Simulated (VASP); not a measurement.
# In3Sb (Pm-3m) in VASP: further runs

Runs on In3Sb. Level: PBEsol. Tasks: single point.

All numbers are computed with VASP 6.6.1; they aren't measurements. Logs are shortened: lines on timing, memory, paths and dates and some standing lists are left out, and cuts for length are marked.

### 1 The cell of the first run

Symmetry: Pm-3m, No. 221, cubic system. Conventional cell: a = 4.837 Å, b = 4.837 Å, c = 4.837 Å, α = 90.00°, β = 90.00°, γ = 90.00°. In (site symmetry 4/mmm) has 8 In at 3.42 Å and 4 Sb at 3.42 Å within 4.5 Å. Sb (site symmetry m-3m) has 12 In at 3.42 Å within 4.5 Å.

### 2 Single point, PBEsol

INCAR reads:

```
  ALGO = Fast
  EDIFF = 1E-7
  ENCUT = 520
  GGA = PS
  ISIF = 2
  ISMEAR = 0
  LASPH = True
  LCHARG = True
  LELF = True
  LREAL = False
  LVHAR = True
  LWAVE = False
  NBANDS = 30
  NELM = 60
  PREC = Accurate
  SIGMA = 0.5
```

KPOINTS reads:

```
k-points
0
Gamma
  10 10 10
```

POSCAR reads:

```
In3Sb
1.0
    4.8369620000      0.0000000000      0.0000000000
    0.0000000000      4.8369620000      0.0000000000
    0.0000000000      0.0000000000      4.8369620000
In Sb
3 1
Direct
    0.5000000000      0.5000000000      0.0000000000
    0.5000000000      0.0000000000      0.5000000000
    0.0000000000      0.5000000000      0.5000000000
    0.0000000000      0.0000000000      0.0000000000
```

Potentials or basis: VASP PAW PBE potentials, release 64 (In_d, Sb).

The run is started by

```console
$ cat potpaw_PBE.64/In_d/POTCAR potpaw_PBE.64/Sb/POTCAR > POTCAR
$ mpirun -np 1 vasp_std > vasp.out
```

OUTCAR:

```text
EDIFF = 1E-7
   ENCUT = 520
   GGA = PS
   ISIF = 2
   ISMEAR = 0
   LASPH = True
   LREAL = False
   NELM = 60
   PREC = Accurate

 ion  position               nearest neighbor table
   1  0.500  0.500  0.000-   2 3.42   3 3.42   4 3.42   2 3.42   3 3.42   2 3.42   4 3.42   2 3.42
                             3 3.42   4 3.42   3 3.42   4 3.42
   2  0.500  0.000  0.500-   1 3.42   3 3.42   4 3.42   1 3.42   4 3.42   1 3.42   3 3.42   1 3.42
                             3 3.42   4 3.42   4 3.42   3 3.42
   3  0.000  0.500  0.500-   1 3.42   2 3.42   4 3.42   1 3.42   4 3.42   2 3.42   4 3.42   4 3.42
                             1 3.42   2 3.42   1 3.42   2 3.42
   4  0.000  0.000  0.000-   1 3.42   2 3.42   3 3.42   2 3.42   3 3.42   1 3.42   3 3.42   3 3.42
                             1 3.42   2 3.42   2 3.42   1 3.42

  LATTYP: Found a simple cubic cell.
 ALAT       =     4.8369620000

  Lattice vectors:

 A1 = (   4.8369620000,   0.0000000000,   0.0000000000)
 A2 = (   0.0000000000,   4.8369620000,   0.0000000000)
 A3 = (   0.0000000000,   0.0000000000,   4.8369620000)

Analysis of symmetry for initial positions (statically):
=====================================================================
 Subroutine PRICEL returns:
 Original cell was already a primitive cell.

 Routine SETGRP: Setting up the symmetry group for a
 simple cubic supercell.

 Subroutine GETGRP returns: Found 48 space group operations
 (whereof 48 operations were pure point group operations)
 out of a pool of 48 trial point group operations.

The static configuration has the point symmetry O_h .

Analysis of symmetry for dynamics (positions and initial velocities):
=====================================================================
 Subroutine PRICEL returns:
 Original cell was already a primitive cell.

 Routine SETGRP: Setting up the symmetry group for a
 simple cubic supercell.

 Subroutine GETGRP returns: Found 48 space group operations
 (whereof 48 operations were pure point group operations)
 out of a pool of 48 trial point group operations.

The dynamic configuration has the point symmetry O_h .

 Subroutine INISYM returns: Found 48 space group operations
 (whereof 48 operations are pure point group operations),
 and found     1 'primitive' translations

----------------------------------------------------------------------------------------

                                     Primitive cell

  volume of cell :     113.1665

[... 89 lines left out ...]
   LASPH  =      T    aspherical Exc in radial PAW
   ENCUT  =  520.0 eV  38.22 Ry    6.18 a.u.   8.99  8.99  8.99*2*pi/ulx,y,z
   NELM   =     60;   NELMIN=  2; NELMDL= -5     # of ELM steps
   EDIFF  = 0.1E-06   stopping-criterion for ELM
   LREAL  =      F    real-space projection
   EDIFFG = 0.1E-05   stopping-criterion for IOM
   NSW    =      0    number of steps for IOM
   IBRION =     -1    ionic relax: 0-MD 1-quasi-New 2-CG
   NFREE  =      0    steps in history (QN), initial steepest desc. (CG)
   ISIF   =      2    stress and relaxation
   ISYM   =      2    0-nonsym 1-usesym 2-fastsym
   POTIM  = 0.5000    time-step for ionic-motion
   TEBEG  =    0.0;   TEEND  =   0.0 temperature during run
   PSTRESS=    0.0 pullay stress
   NELECT =      44.0000    total number of electrons
   NUPDOWN=      -1.0000    fix difference up-down
   EMIN   =  10.00;   EMAX   =-10.00  energy-range for DOS
   EFERMI =   0.00;   METHOD = LEGACY
   ISMEAR =     0;   SIGMA  =   0.50  broadening in eV -4-tet -1-fermi 0-gaus
   EFERMI_NEDOS =   21; number of points for ismear=-14 and -15
   IALGO  =     68    algorithm
   IMIX   =      4    mixing-type and parameters
     AMIX     =   0.40;   BMIX     =  1.00
     AMIX_MAG =   1.60;   BMIX_MAG =  1.00
  volume/ion in A,a.u.               =      28.29       190.92
  Fermi-wavevector in a.u.,A,eV,Ry     =   1.194867  2.257972 19.425148  1.427708
  Thomas-Fermi vector in A             =   2.330847
   LORBIT       =      0    0 simple, 1 ext, 2 COOP (PROOUT), +10 PAW based schemes
   GGA     = PS    functional components
   LHFCALC =     F    Hartree Fock is set to
   AEXX    =    0.0000 exact exchange contribution
   IVDW    =     0    specifies the selected vdW correction
   LEPSILON=     F    determine dielectric tensor
   LRPA    =     F    only Hartree local field effects (RPA)
 non-spin polarized calculation
 RMM-DIIS sequential band-by-band and
 Gauss-broadening in eV      SIGMA  =   0.50
  energy-cutoff  :      520.00
  volume of cell :      113.17
 maximum number of plane-waves:      3112
 NGX is ok and might be reduce to    36

 number of electron      43.9999994 magnetization

 Free energy of the ion-electron system (eV)
  ---------------------------------------------------
  ext. energy  EPLUGINS =         0.00000000
  ---------------------------------------------------
  free energy    TOTEN  =       -13.47641927 eV

  energy without entropy =      -13.22265130  energy(sigma->0) =      -13.34953528

 E-fermi :   6.7105     XC(G=0): -10.0507

 val. band max:        6.6519250995   @ k =   0.3000   0.3000   0.1000
 cond. band min:       6.7227126792   @ k =   0.5000   0.3000   0.1000
 fundamental gap:      0.0707875797
 Fermi energy:         6.7105252503

 k-point     1 :       0.0000    0.0000    0.0000
  band No.  band energies     occupation
      1      -7.8115      2.00000
      2      -7.8113      2.00000
      3      -7.8113      2.00000
      4      -7.8113      2.00000
      5      -7.6852      2.00000
      6      -7.6852      2.00000
[... 781 lines left out ...]
     29      11.7098      0.00000
     30      13.7207      0.00000

 [... further k-points ...]
[... 5 lines left out ...]
  --------------------------------------------------------------------------------------
  -------------------------------------------------------------------------------------
  Total       -1.9183127     -1.9183127     -1.9183127     -0.0000000     -0.0000000      0.0000000
  in kB      -27.1588867    -27.1588867    -27.1588867     -0.0000000     -0.0000000      0.0000000
  external PRESSURE =     -27.1588867 kB  Pullay stress =       0.0000000 kB

 VOLUME and BASIS-vectors are now :
 -----------------------------------------------------------------------------
  energy-cutoff  :      520.00
  volume of cell :      113.17
      direct lattice vectors                 reciprocal lattice vectors
     4.836962000  0.000000000  0.000000000     0.206741339  0.000000000  0.000000000
     0.000000000  4.836962000  0.000000000     0.000000000  0.206741339  0.000000000
     0.000000000  0.000000000  4.836962000     0.000000000  0.000000000  0.206741339

 POSITION                                       TOTAL-FORCE (eV/Angst)
 -----------------------------------------------------------------------------------
      2.41848      2.41848      0.00000         0.000000      0.000000      0.000000
      2.41848      0.00000      2.41848         0.000000      0.000000      0.000000
      0.00000      2.41848      2.41848         0.000000      0.000000      0.000000
      0.00000      0.00000      0.00000         0.000000      0.000000      0.000000
 -----------------------------------------------------------------------------------
    total drift:                                0.000000      0.000000      0.000000

  FREE ENERGIE OF THE ION-ELECTRON SYSTEM (eV)
  ---------------------------------------------------
  free  energy   TOTEN  =       -13.4764192669 eV

  energy  without entropy=      -13.2226512972  energy(sigma->0) =      -13.34953528
```

stdout:

```text
POSCAR found type information on POSCAR InSb
 POSCAR found :  2 types and       4 ions
 scaLAPACK will be used
 -----------------------------------------------------------------------------
|                                                                             |
|                                                                             |
|     You enforced a specific xc type in the INCAR file but a different       |
|     I HOPE YOU KNOW WHAT YOU ARE DOING!                                     |
|                                                                             |
 -----------------------------------------------------------------------------

 LDA part: xc-table for (Slater+PW92), standard interpolation
 POSCAR, INCAR and KPOINTS ok, starting setup
 FFT: planning ... GRIDC
 FFT: planning ... GRID_SOFT
 FFT: planning ... GRID
 WAVECAR not read
 entering main loop
```

Run time: 74 s. Hardware: 1 thread of Intel Xeon 6975P-C (Granite Rapids), shared host; peak memory 0.31 GiB.

Results:

```yaml
Free_energy: -13.4764 eV
Pressure: -2.7 GPa
Band_gap_on_the_k_mesh: zero (bands 22 and 23 overlap by 3.52 eV)
```

Levels at points of the mesh, in eV from the Fermi level:
| k point | band 20 | band 21 | band 22 | band 23 | band 24 | band 25 |
| --- | --- | --- | --- | --- | --- | --- |
| (0.00, 0.00, 0.00) | -2.79 | -2.35 | -2.35 | 2.29 | 2.29 | 2.29 |
| (0.50, 0.00, 0.00) | -1.51 | -1.51 | -0.17 | -0.17 | 0.20 | 1.10 |
| (0.50, 0.50, 0.00) | -0.56 | -0.10 | 0.30 | 0.30 | 1.37 | 1.57 |
| (0.50, 0.50, 0.50) | -3.91 | -3.91 | -3.91 | -3.06 | 5.25 | 5.25 |

Caveat: so wide a smearing shifts energies and pressures; the PAW data sets were made with another functional, which shifts forces and pressure a little; spin-orbit coupling is left out, which moves the levels of the heavy elements.

### 3 Single point, PBEsol

INCAR reads:

```
SYSTEM = In3Sb
PREC = Accurate ; ENCUT = 520
EDIFF = 1E-6 ; ISMEAR = -1
SIGMA = 0.01 ; LREAL = .False.
LASPH = .True. ; NELM = 80
ALGO = Fast ; ISIF = 2
LWAVE = .False. ; LCHARG = .True.
GGA = PS ; LELF = .True.
LVHAR = .True. ; NBANDS = 30
```

KPOINTS reads:

```
regular mesh
0
Gamma
  10 10 10
  0 0 0
```

POSCAR is that of step 2.

Potentials or basis: VASP PAW PBE potentials, release 64 (In_d, Sb).

The run is started by

```console
$ cat potpaw_PBE.64/In_d/POTCAR potpaw_PBE.64/Sb/POTCAR > POTCAR
$ mpirun -np 1 vasp_std > vasp.out
```

Wall time 59 s (1 thread of Intel Xeon 6975P-C (Granite Rapids), shared host); peak memory 0.31 GiB.

It converged, with:

```yaml
Free_energy: -13.3421 eV
Pressure: -2.7 GPa
Band_gap_on_the_k_mesh: zero (bands 22 and 23 overlap by 3.54 eV)
```

Levels at points of the mesh, in eV from the Fermi level:
```tsv
k point	band 18	band 19	band 20	band 21	band 22	band 23	band 24	band 25	band 26	band 27
(0.00, 0.00, 0.00)	-2.71	-2.71	-2.71	-2.27	-2.27	2.37	2.37	2.37	3.92	3.92
(0.50, 0.00, 0.00)	-3.81	-1.72	-1.43	-1.43	-0.09	-0.09	0.27	1.18	4.47	4.57
(0.50, 0.50, 0.00)	-5.80	-5.57	-0.47	-0.02	0.39	0.39	1.44	1.65	1.65	1.92
(0.50, 0.50, 0.50)	-4.30	-4.30	-3.83	-3.83	-3.83	-3.00	5.34	5.34	5.34	7.90
```

Caveat: the PAW data sets were made with another functional, which shifts forces and pressure a little; spin-orbit coupling is left out, which moves the levels of the heavy elements.

### 4 Single point, PBEsol

INCAR reads:

```
SYSTEM = In3Sb
PREC = Accurate
ENCUT = 520
EDIFF = 1E-6
ISMEAR = -1
SIGMA = 0.02
LREAL = .False.
LASPH = .True.
NELM = 80
ALGO = Fast
ISIF = 2
LWAVE = .False.
LCHARG = .True.
GGA = PS
LELF = .True.
LVHAR = .True.
NBANDS = 30
```

KPOINTS is that of step 3.

POSCAR is that of step 3.

The run is started by

```console
$ cat potpaw_PBE.64/In_d/POTCAR potpaw_PBE.64/Sb/POTCAR > POTCAR
$ mpirun -np 1 vasp_std > vasp.out
```

Wall time 58 s (1 thread of Intel Xeon 6975P-C (Granite Rapids), shared host); peak memory 0.31 GiB.

The run converged. Its results:

```
Free energy            : -13.3439 eV
Pressure               : -2.7 GPa
Band gap on the k mesh : zero (bands 22 and 23 overlap by 3.54 eV)
```

Levels at points of the mesh, in eV from the Fermi level:
| k point | band 20 | band 21 | band 22 | band 23 | band 24 | band 25 |
| --- | --- | --- | --- | --- | --- | --- |
| (0.00, 0.00, 0.00) | -2.72 | -2.28 | -2.28 | 2.36 | 2.36 | 2.36 |
| (0.50, 0.00, 0.00) | -1.43 | -1.43 | -0.10 | -0.10 | 0.27 | 1.17 |
| (0.50, 0.50, 0.00) | -0.48 | -0.02 | 0.38 | 0.38 | 1.43 | 1.64 |
| (0.50, 0.50, 0.50) | -3.83 | -3.83 | -3.83 | -3.00 | 5.33 | 5.33 |

Caveat: the PAW data sets were made with another functional, which shifts forces and pressure a little; spin-orbit coupling is left out, which moves the levels of the heavy elements.

### 5 Overview

| smearing | further INCAR settings | gap on the mesh (eV) | pressure (GPa) |
| --- | --- | --- | --- |
| gaussian 0.5 eV | ALGO = Fast; EDIFF = 1e-07; NBANDS = 30 | none | -2.7 |
| fermi-dirac 0.01 eV | ALGO = Fast; EDIFF = 1e-06; NBANDS = 30 | none | -2.7 |
| fermi-dirac 0.02 eV | ALGO = Fast; EDIFF = 1e-06; NBANDS = 30 | none | -2.7 |

Alike in all rows: task single point; level PBEsol; potentials or basis VASP PAW PBE potentials, release 64 (In_d, Sb); no spin polarisation; cell as given; k mesh 10 × 10 × 10; cutoff (eV) 520.

Caveats: the PAW data sets were made with another functional, which shifts forces and pressure a little; spin-orbit coupling is left out, which moves the levels of the heavy elements; so wide a smearing shifts energies and pressures (at least some runs).

Total energies depend on the potentials used, so only differences within one code and one set of settings carry meaning.

The gap in the log of VASP goes by the Fermi energy; the results here count the filled bands.